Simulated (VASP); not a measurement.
# Ni (P6_3/mmc) in VASP: a series of runs, part 2 of 3

VASP 6.6.1.

### Step 3. Relaxation of cell and atoms, revPBE, collinear spin, ferromagnetic start

This run uses another cell than the first one, of 10.94 Å³/atom, 1.020 times its volume.

Contents of INCAR:

```
SYSTEM = Ni
ALGO = Normal ; EDIFF = 1E-6
EDIFFG = -0.01 ; ENCUT = 600
GGA = RE ; IBRION = 2
ISIF = 3 ; ISMEAR = -1
ISPIN = 2 ; LASPH = .TRUE.
LCHARG = .FALSE. ; LMAXMIX = 4
LORBIT = 11 ; LREAL = .FALSE.
LWAVE = .FALSE. ; MAGMOM = 0.8 0.8
NELM = 150 ; NSW = 80
PREC = Accurate ; SIGMA = 0.05
```

Contents of KPOINTS:

```
k-points
0
G
  14 14 8
  0 0 0
```

Contents of POSCAR:

```
Ni
1.0
    2.4917559660      0.0000000000      0.0000000000
   -1.2458779830      2.1579239666      0.0000000000
    0.0000000000      0.0000000000      4.0690374925
Ni
2
Direct
    0.3333333333      0.6666666667      0.2500000000
    0.6666666667      0.3333333333      0.7500000000
```

Potentials or basis: VASP PAW PBE potentials, release 64 (Ni).

On the command line:

```
cat potpaw_PBE.64/Ni/POTCAR > POTCAR
mpirun -np 1 vasp_std > vasp.out
```

OUTCAR:

```text
SYSTEM = Ni
   EDIFF = 1E-6
   EDIFFG = -0.01
   ENCUT = 600
   GGA = RE
   IBRION = 2
   ISIF = 3
   ISMEAR = -1
   ISPIN = 2
   LASPH = .TRUE.
   LORBIT = 11
   LREAL = .FALSE.
   NELM = 150
   NSW = 80
   PREC = Accurate

 ion  position               nearest neighbor table
   1  0.333  0.667  0.250-   2 2.49   2 2.49   2 2.49   2 2.49   2 2.49   2 2.49
   2  0.667  0.333  0.750-   1 2.49   1 2.49   1 2.49   1 2.49   1 2.49   1 2.49

  LATTYP: Found a hexagonal cell.
 ALAT       =     2.4917559660
 C/A-ratio  =     1.6330000000

  Lattice vectors:

 A1 = (   2.4917559660,   0.0000000000,   0.0000000000)
 A2 = (  -1.2458779830,   2.1579239666,   0.0000000000)
 A3 = (   0.0000000000,   0.0000000000,   4.0690374925)

Analysis of symmetry for initial positions (statically):
=====================================================================
 Subroutine PRICEL returns:
 Original cell was already a primitive cell.

 Routine SETGRP: Setting up the symmetry group for a
 hexagonal supercell.

 Subroutine GETGRP returns: Found 24 space group operations
 (whereof 12 operations were pure point group operations)
 out of a pool of 24 trial point group operations.

The static configuration has the point symmetry D_3d.
 The point group associated with its full space group is D_6h.

Analysis of symmetry for dynamics (positions and initial velocities):
=====================================================================
 Subroutine PRICEL returns:
 Original cell was already a primitive cell.

 Routine SETGRP: Setting up the symmetry group for a
 hexagonal supercell.

 Subroutine GETGRP returns: Found 24 space group operations
 (whereof 12 operations were pure point group operations)
 out of a pool of 24 trial point group operations.

The dynamic configuration has the point symmetry D_3d.
 The point group associated with its full space group is D_6h.

Analysis of structural, dynamic, and magnetic symmetry:
=====================================================================
 Subroutine PRICEL returns:
 Original cell was already a primitive cell.

 Routine SETGRP: Setting up the symmetry group for a
 hexagonal supercell.

 Subroutine GETGRP returns: Found 24 space group operations
 (whereof 12 operations were pure point group operations)
 out of a pool of 24 trial point group operations.

The overall configuration has the point symmetry D_3d.
 The point group associated with its full space group is D_6h.

 Subroutine INISYM returns: Found 24 space group operations
 (whereof 12 operations are pure point group operations),
 and found     1 'primitive' translations

----------------------------------------------------------------------------------------

                                     Primitive cell

  volume of cell :      21.8793

  direct lattice vectors                    reciprocal lattice vectors
     2.491755966  0.000000000  0.000000000     0.401323410  0.231704179  0.000000000
    -1.245877983  2.157923967  0.000000000     0.000000000  0.463408357  0.000000000
     0.000000000  0.000000000  4.069037492     0.000000000  0.000000000  0.245758365

  length of vectors
     2.491755966  2.491755966  4.069037492     0.463408357  0.463408357  0.245758365

  position of ions in fractional coordinates (direct lattice)
     0.333333333  0.666666667  0.250000000
     0.666666667  0.333333333  0.750000000

  ion indices of the primitive-cell ions
[... 79 lines left out ...]
   IBRION =      2    ionic relax: 0-MD 1-quasi-New 2-CG
   NFREE  =      1    steps in history (QN), initial steepest desc. (CG)
   ISIF   =      3    stress and relaxation
   ISYM   =      2    0-nonsym 1-usesym 2-fastsym
   POTIM  = 0.5000    time-step for ionic-motion
   TEBEG  =    0.0;   TEEND  =   0.0 temperature during run
   PSTRESS=    0.0 pullay stress
   NELECT =      20.0000    total number of electrons
   NUPDOWN=      -1.0000    fix difference up-down
   EMIN   =  10.00;   EMAX   =-10.00  energy-range for DOS
   EFERMI =   0.00;   METHOD = LEGACY
   ISMEAR =    -1;   SIGMA  =   0.05  broadening in eV -4-tet -1-fermi 0-gaus
   EFERMI_NEDOS =   21; number of points for ismear=-14 and -15
   IALGO  =     38    algorithm
   IMIX   =      4    mixing-type and parameters
     AMIX     =   0.40;   BMIX     =  1.00
     AMIX_MAG =   1.60;   BMIX_MAG =  1.00
  volume/ion in A,a.u.               =      10.94        73.82
  Fermi-wavevector in a.u.,A,eV,Ry     =   1.588816  3.002428 34.345698  2.524338
  Thomas-Fermi vector in A             =   2.687762
   LORBIT       =     11    0 simple, 1 ext, 2 COOP (PROOUT), +10 PAW based schemes
   GGA     = RE    functional components
   LHFCALC =     F    Hartree Fock is set to
   AEXX    =    0.0000 exact exchange contribution
   IVDW    =     0    specifies the selected vdW correction
   LEPSILON=     F    determine dielectric tensor
   LRPA    =     F    only Hartree local field effects (RPA)
 conjugate gradient relaxation of ions
 spin polarized calculation
  energy-cutoff  :      600.00
  volume of cell :       21.88
 maximum number of plane-waves:       760
 NGX is ok and might be reduce to    20
   NGX =  9   NGY =  9   NGZ = 17

--------------------------------------- Ionic step        1  -------------------------------------------

 number of electron      19.9999997 magnetization       1.2898758

 Free energy of the ion-electron system (eV)
  ---------------------------------------------------
  ext. energy  EPLUGINS =         0.00000000
  ---------------------------------------------------
  free energy    TOTEN  =       -10.07817718 eV

  energy without entropy =      -10.03948655  energy(sigma->0) =      -10.05883186

------------------------ aborting loop because EDIFF is reached ----------------------------------------

  FORCE on cell =-STRESS in cart. coord.  units (eV):
  Direction    XX          YY          ZZ          XY          YZ          ZX
  --------------------------------------------------------------------------------------
  -------------------------------------------------------------------------------------
  Total        0.4771544      0.4771544      0.5891657      0.0000000      0.0000000      0.0000000
  in kB       34.9410714     34.9410714     43.1434347      0.0000000      0.0000000      0.0000000
  external PRESSURE =      37.6751925 kB  Pullay stress =       0.0000000 kB
[... 167 lines left out ...]
--------------------------------------- Ionic step        6  -------------------------------------------

 number of electron      20.0000007 magnetization       1.3180905

 Free energy of the ion-electron system (eV)
  ---------------------------------------------------
  ext. energy  EPLUGINS =         0.00000000
  ---------------------------------------------------
  free energy    TOTEN  =       -10.08362271 eV

  energy without entropy =      -10.04454003  energy(sigma->0) =      -10.06408137

 E-fermi :   9.1519     XC(G=0): -13.0136

 val. band max:        9.1480565120   @ k =   0.0714   0.0714   0.2500
 cond. band min:       9.1521502590   @ k =   0.3571   0.0714   0.0000
 fundamental gap:      0.0040937470
 Fermi energy:         9.1518994798

 spin component 1

 k-point     1 :       0.0000    0.0000    0.0000
  band No.  band energies     occupation
      1       0.3027      1.00000
      2       4.4374      1.00000
      3       6.7521      1.00000
      4       6.8418      1.00000
      5       6.8418      1.00000
      6       7.0958      1.00000
      7       7.0958      1.00000
      8       7.4872      1.00000
      9       7.4872      1.00000
     10       8.3867      1.00000
     11       8.3867      1.00000
     12       8.8434      0.99791
     13      14.5703      0.00000
     14      31.4970      0.00000
[... 403 lines left out ...]
      4       5.8955      1.00000
      5       6.5953      1.00000
      6       6.6800      1.00000
      7       7.3470      1.00000
      8       8.1785      1.00000
      9       8.3145      1.00000
     10       8.3610      1.00000
     11      12.7887      0.00000
     12      13.5299      0.00000
     13      15.2423      0.00000
     14      20.6716      0.00000
     15      20.8060      0.00000

 [... further k-points ...]

 spin component 2

 k-point     1 :       0.0000    0.0000    0.0000
  band No.  band energies     occupation
      1       0.2546      1.00000
      2       4.8548      1.00000
      3       7.4933      1.00000
      4       7.5557      1.00000
      5       7.5557      1.00000
      6       7.8294      1.00000
      7       7.8294      1.00000
      8       8.2031      1.00000
      9       8.2031      1.00000
     10       8.7651      0.99956
     11       9.1466      0.52640
     12       9.1466      0.52640
     13      14.9872      0.00000
     14      31.3337      0.00000
[... 444 lines left out ...]
  FREE ENERGIE OF THE ION-ELECTRON SYSTEM (eV)
  ---------------------------------------------------
  free  energy   TOTEN  =       -10.0836227059 eV

  energy  without entropy=      -10.0445400262  energy(sigma->0) =      -10.06408137

 reached required accuracy - stopping structural energy minimisation

 total charge

# of ion       s       p       d       tot
------------------------------------------
    1        0.485   0.475   8.300   9.260
    2        0.485   0.475   8.300   9.260
--------------------------------------------------
tot          0.970   0.950  16.601  18.521

 magnetization (x)

# of ion       s       p       d       tot
------------------------------------------
    1       -0.005  -0.024   0.702   0.673
    2       -0.005  -0.024   0.702   0.673
--------------------------------------------------
tot         -0.009  -0.049   1.405   1.346
```

OSZICAR:

```text
N       E                     dE             d eps       ncg     rms          rms(c)
DAV:   1     0.936251132754E+02    0.93625E+02   -0.10484E+04  7408   0.209E+03
DAV:   2    -0.942820957354E+01   -0.10305E+03   -0.98219E+02  7221   0.288E+02
[... 49 lines left out ...]
       N       E                     dE             d eps       ncg     rms          rms(c)
DAV:   1    -0.100837470266E+02   -0.13022E-03   -0.37328E-03  7984   0.562E-01    0.864E-02
DAV:   2    -0.100836501325E+02    0.96894E-04   -0.10004E-04  9207   0.227E-01    0.429E-02
DAV:   3    -0.100836299477E+02    0.20185E-04   -0.58333E-05  9326   0.135E-01    0.173E-02
DAV:   4    -0.100836239750E+02    0.59727E-05   -0.99091E-06  8005   0.637E-02    0.690E-03
DAV:   5    -0.100836229408E+02    0.10342E-05   -0.93002E-07  3705   0.195E-02    0.396E-03
DAV:   6    -0.100836227059E+02    0.23493E-06   -0.38868E-07  3705   0.808E-03
   6 F= -.10083623E+02 E0= -.10064081E+02  d E =-.371465E-04  mag=     1.3181
```

CONTCAR:

```text
Ni
   1.00000000000000
     2.5054053287563458    0.0000000000000000   -0.0000000000000000
    -1.2527026643781729    2.1697446614926710    0.0000000000000000
    -0.0000000000000000    0.0000000000000000    4.1071070290313223
  Ni
     2
Direct
     0.3333333332999970    0.6666666667000030    0.2500000000000000
     0.6666666667000030    0.3333333332999970    0.7500000000000000

  0.00000000E+00  0.00000000E+00  0.00000000E+00
  0.00000000E+00  0.00000000E+00  0.00000000E+00
```

Wall time 4.4 min (1 thread of Intel Xeon 6975P-C, shared host); peak memory 0.21 GiB.

Results:

| Property | Result |
| --- | --- |
| Free energy | -10.0836 eV |
| Relaxed volume | 11.16 Å³/atom |
| Relaxed cell | a = 2.505 Å, b = 2.505 Å, c = 4.107 Å, α = 90.00°, β = 90.00°, γ = 120.00° |
| Space group after relaxing (to 0.05 Å) | P6_3/mmc (No. 194) |
| Energy gained by relaxing | 2.7 meV/atom |
| Ionic steps | 6 |
| Pressure after relaxing | 0.0 GPa |
| Net moment | 1.32 μB per cell |
| Site moments | Ni +0.67 μB |
| Valence electrons inside the program's atomic spheres | Ni 9.26 |

Step by step:
```csv
step,energy change (eV),largest force (eV/Å),pressure (GPa),volume (Å³)
1,0.0000,0.0000,3.77,21.88
2,-0.0022,0.0000,-2.80,22.70
3,-0.0054,0.0000,-0.05,22.34
4,-0.0054,0.0000,0.03,22.33
5,-0.0054,0.0000,0.02,22.33
6,-0.0054,0.0000,0.03,22.33
```

Final structure:
```
Ni
1.0
     2.50541    0.00000    0.00000
    -1.25270    2.16974    0.00000
     0.00000    0.00000    4.10711
Ni
2
Direct
  0.33333 0.66667 0.25000
  0.66667 0.33333 0.75000
```

Levels at points of the mesh, in eV from the Fermi level:
Spin up:
| k point | band 7 | band 8 | band 9 | band 10 | band 11 | band 12 | band 13 | band 14 | band 15 |
| --- | --- | --- | --- | --- | --- | --- | --- | --- | --- |
| (0.00, 0.00, 0.00) | -2.06 | -1.66 | -1.66 | -0.77 | -0.77 | -0.31 | 5.42 | 22.35 | 24.03 |
| (0.50, 0.00, 0.00) | -2.02 | -0.67 | -0.60 | -0.55 | 1.09 | 2.92 | 9.14 | 9.66 | 12.14 |
| (0.00, 0.00, 0.50) | -2.35 | -2.35 | -1.04 | -1.04 | -1.04 | -1.04 | 14.05 | 14.05 | 23.06 |
| (0.50, 0.00, 0.50) | -1.02 | -1.02 | -0.60 | -0.60 | 1.43 | 1.43 | 6.57 | 6.57 | 17.91 |
Spin down:
```tsv
k point	band 6	band 7	band 8	band 9	band 10	band 11	band 12	band 13
(0.00, 0.00, 0.00)	-1.32	-1.32	-0.95	-0.95	-0.39	-0.01	-0.01	5.84
(0.50, 0.00, 0.00)	-1.66	-1.31	0.14	0.18	0.27	1.58	3.31	9.25
(0.00, 0.00, 0.50)	-1.64	-1.64	-1.64	-0.28	-0.28	-0.28	-0.28	14.17
(0.50, 0.00, 0.50)	-0.86	-0.37	-0.37	0.22	0.22	1.57	1.57	6.90
```

Caveat: the PAW data sets were made with another functional, which shifts forces and pressure a little.

### Step 4. Single point, revPBE

This run uses another cell than the first one, of 11.12 Å³/atom, 1.037 times its volume.

Contents of INCAR:

```
PREC = Accurate
ENCUT = 520
EDIFF = 1E-6
ISMEAR = -1
SIGMA = 0.1
LREAL = False
LASPH = True
NELM = 100
ALGO = Normal
ISIF = 2
LWAVE = False
LCHARG = False
GGA = RE
NBANDS = 17
```

Contents of KPOINTS:

```
Automatic mesh
0
Gamma
  14 14 8
```

Contents of POSCAR:

```
Ni
1.0
    2.4998113983      0.0000000000      0.0000000000
   -1.2499056991      2.1649001756      0.0000000000
    0.0000000000      0.0000000000      4.1095711363
Ni
2
Direct
    0.3333333333      0.6666666667      0.2500000000
    0.6666666667      0.3333333333      0.7500000000
```

On the command line:

```
cat potpaw_PBE.64/Ni/POTCAR > POTCAR
mpirun -np 1 vasp_std > vasp.out
```

It took 29 s on 1 thread of AMD EPYC 9R45 (Zen 5), shared host; peak memory 0.12 GiB.

It converged, with:

```yaml
Free_energy: -10.0671 eV
Pressure: 0.2 GPa
Band_gap_on_the_k_mesh: zero (band 10 reaches 9.11 eV, above the bottom of band 11 at 8.58 eV)
```

Levels at points of the mesh, in eV from the Fermi level:
| k point | band 8 | band 9 | band 10 | band 11 | band 12 | band 13 |
| --- | --- | --- | --- | --- | --- | --- |
| (0.00, 0.00, 0.00) | -1.09 | -1.09 | -0.21 | -0.17 | -0.17 | 5.81 |
| (0.50, 0.00, 0.00) | -0.04 | 0.00 | 0.08 | 1.53 | 3.33 | 9.39 |
| (0.00, 0.00, 0.50) | -1.79 | -0.45 | -0.45 | -0.45 | -0.45 | 14.26 |
| (0.50, 0.00, 0.50) | -0.48 | 0.03 | 0.03 | 1.67 | 1.67 | 6.96 |

Caveat: the PAW data sets were made with another functional, which shifts forces and pressure a little; the run has no spin polarisation. Spin polarisation is off, so any magnetic state and its effect on volume and gap are missing.

### Step 5. Single point, revPBE (volume scaled by 0.88)

Contents of INCAR:

```
SYSTEM = Ni
ALGO = Normal ; EDIFF = 1E-6
ENCUT = 520 ; GGA = RE
ISIF = 2 ; ISMEAR = -1
LASPH = .True. ; LCHARG = .False.
LREAL = .False. ; LWAVE = .False.
NBANDS = 17 ; NELM = 100
PREC = Accurate ; SIGMA = 0.1
```

Contents of KPOINTS:

```
k-points
0
Gamma
  16 16 9
  0 0 0
```

Contents of POSCAR:

```
Ni
1.0
    2.3955291945      0.0000000000      0.0000000000
   -1.1977645973      2.0745891380      0.0000000000
    0.0000000000      0.0000000000      3.9381361493
Ni
2
Direct
    0.3333333333      0.6666666667      0.2500000000
    0.6666666667      0.3333333333      0.7500000000
```

Potentials or basis: VASP PAW PBE potentials, release 64 (Ni).

On the command line:

```
cat potpaw_PBE.64/Ni/POTCAR > POTCAR
mpirun -np 1 vasp_std > vasp.out
```

OUTCAR:

```text
SYSTEM = Ni
   EDIFF = 1E-6
   ENCUT = 520
   GGA = RE
   ISIF = 2
   ISMEAR = -1
   LASPH = .True.
   LREAL = .False.
   NELM = 100
   PREC = Accurate

 ion  position               nearest neighbor table
   1  0.333  0.667  0.250-   2 2.41   2 2.41   2 2.41   2 2.41   2 2.41   2 2.41
   2  0.667  0.333  0.750-   1 2.41   1 2.41   1 2.41   1 2.41   1 2.41   1 2.41

  LATTYP: Found a hexagonal cell.
 ALAT       =     2.3955291945
 C/A-ratio  =     1.6439524754

  Lattice vectors:

 A1 = (   2.3955291945,   0.0000000000,   0.0000000000)
[... 193 lines left out ...]
      6       9.1386      2.00000
[... 457 lines left out ...]
      4       7.5088      2.00000
      5       8.5211      2.00000
      6       8.9801      2.00000
[... 9 lines left out ...]
     16      29.2219      0.00000
     17      30.9710      0.00000

 [... further k-points ...]
[... 5 lines left out ...]
  --------------------------------------------------------------------------------------
  -------------------------------------------------------------------------------------
  Total        3.9459982      3.9459982      3.9461891     -0.0000000      0.0000000      0.0000000
  in kB      323.0302343    323.0302343    323.0458642     -0.0000000      0.0000000      0.0000000
  external PRESSURE =     323.0354443 kB  Pullay stress =       0.0000000 kB

 VOLUME and BASIS-vectors are now :
 -----------------------------------------------------------------------------
  energy-cutoff  :      520.00
  volume of cell :       19.57
      direct lattice vectors                 reciprocal lattice vectors
     2.395529194  0.000000000  0.000000000     0.417444297  0.241011577  0.000000000
    -1.197764597  2.074589138  0.000000000     0.000000000  0.482023154  0.000000000
     0.000000000  0.000000000  3.938136149     0.000000000  0.000000000  0.253927229

 POSITION                                       TOTAL-FORCE (eV/Angst)
 -----------------------------------------------------------------------------------
     -0.00000      1.38306      0.98453         0.000000     -0.000000      0.000000
      1.19776      0.69153      2.95360        -0.000000      0.000000      0.000000
 -----------------------------------------------------------------------------------
    total drift:                                0.000000     -0.000000     -0.000000

  FREE ENERGIE OF THE ION-ELECTRON SYSTEM (eV)
  ---------------------------------------------------
  free  energy   TOTEN  =        -9.8288006275 eV

  energy  without entropy=       -9.6515952240  energy(sigma->0) =       -9.74019793
```

OSZICAR:

```text
N       E                     dE             d eps       ncg     rms          rms(c)
DAV:   1     0.854400854825E+02    0.85440E+02   -0.98146E+03  5380   0.178E+03
DAV:   2    -0.872342691582E+01   -0.94164E+02   -0.88327E+02  5107   0.254E+02
DAV:   3    -0.116966728914E+02   -0.29732E+01   -0.29096E+01  5785   0.589E+01
DAV:   4    -0.117313704694E+02   -0.34698E-01   -0.34683E-01  6285   0.549E+00
DAV:   5    -0.117321803523E+02   -0.80988E-03   -0.80985E-03  6045   0.774E-01    0.151E+01
DAV:   6    -0.102745552952E+02    0.14576E+01   -0.79340E+00  5311   0.635E+01    0.720E+00
DAV:   7    -0.987156884097E+01    0.40299E+00   -0.14216E+00  5617   0.246E+01    0.323E+00
DAV:   8    -0.983112472219E+01    0.40444E-01   -0.15419E-02  7798   0.263E+00    0.710E-01
DAV:   9    -0.982877532025E+01    0.23494E-02   -0.10832E-03  7318   0.325E-01    0.517E-02
DAV:  10    -0.982880021024E+01   -0.24890E-04   -0.52182E-05  5718   0.824E-02    0.267E-02
DAV:  11    -0.982880062755E+01   -0.41730E-06   -0.21084E-06  5898   0.154E-02
   1 F= -.98288006E+01 E0= -.97401979E+01  d E =-.177205E+00
```

Run time: 31 s. Hardware: 1 thread of AMD EPYC 9R45 (Zen 5), shared host; peak memory 0.12 GiB.

What came out:

```
Free energy            : -9.8288 eV
Pressure               : 32.3 GPa
Band gap on the k mesh : zero (band 10 reaches 11.05 eV, above the bottom of band 11 at 10.48 eV)
```

Levels at points of the mesh, in eV from the Fermi level:
```csv
k point,band 7,band 8,band 9,band 10,band 11,band 12,band 13,band 14
"(0.00, 0.00, 0.00)",-1.79,-1.30,-1.30,-0.46,-0.19,-0.19,6.74,23.60
"(0.50, 0.00, 0.00)",-1.76,-0.04,0.02,0.11,1.72,3.80,10.24,10.95
```

Caveat: the cell differs from its parent crystal (volume scaled by 0.88); the PAW data sets were made with another functional, which shifts forces and pressure a little; the run has no spin polarisation.

(Part 2 of 3 ends here.)
